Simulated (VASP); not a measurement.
A run of VASP 6.6.1 is set up as follows.

INCAR

```
PREC = Accurate ; ENCUT = 600
EDIFF = 1E-6 ; ISMEAR = 0
SIGMA = 0.05 ; LREAL = F
LASPH = T ; NELM = 120
ALGO = Normal ; ISIF = 2
LWAVE = F ; LCHARG = F
GGA = PE ; NBANDS = 36
GGA_COMPAT = F
```

Contents of KPOINTS:

```
Automatic mesh
0
Gamma
  4 4 4
```

POSCAR

```
SnHg3O
1.0
    4.9130252613      0.0000000000      0.0000000000
    0.0000000000      4.9130252613      0.0000000000
    0.0000000000      0.0000000000      4.9130252613
Sn O Hg
1 1 3
Direct
    0.0000000000      0.0000000000      0.0000000000
    0.5000000000      0.5000000000      0.5000000000
    0.5000000000      0.5000000000      0.0000000000
    0.5000000000      0.0000000000      0.5000000000
    0.0000000000      0.5000000000      0.5000000000
```

Potentials or basis: VASP PAW PBE potentials, release 64 (Sn_d, O, Hg).

The run is started by

```console
$ cat potpaw_PBE.64/Sn_d/POTCAR potpaw_PBE.64/O/POTCAR potpaw_PBE.64/Hg/POTCAR > POTCAR
$ mpirun -np 1 vasp_std > vasp.out
```

Question: Estimate the pressure.

Answer: 0.2 GPa.

Question: Predict the band gap on the k mesh.

Answer: Zero (bands 28 and 29 overlap by 1.27 eV).

Caveat: spin-orbit coupling is left out, which moves the levels of the heavy elements.

Timing: the PBE single point behind this (5 atoms in its input) needed 67 s of wall time on one MPI rank of Intel Xeon 8481C. The host was shared, so the time is rough.
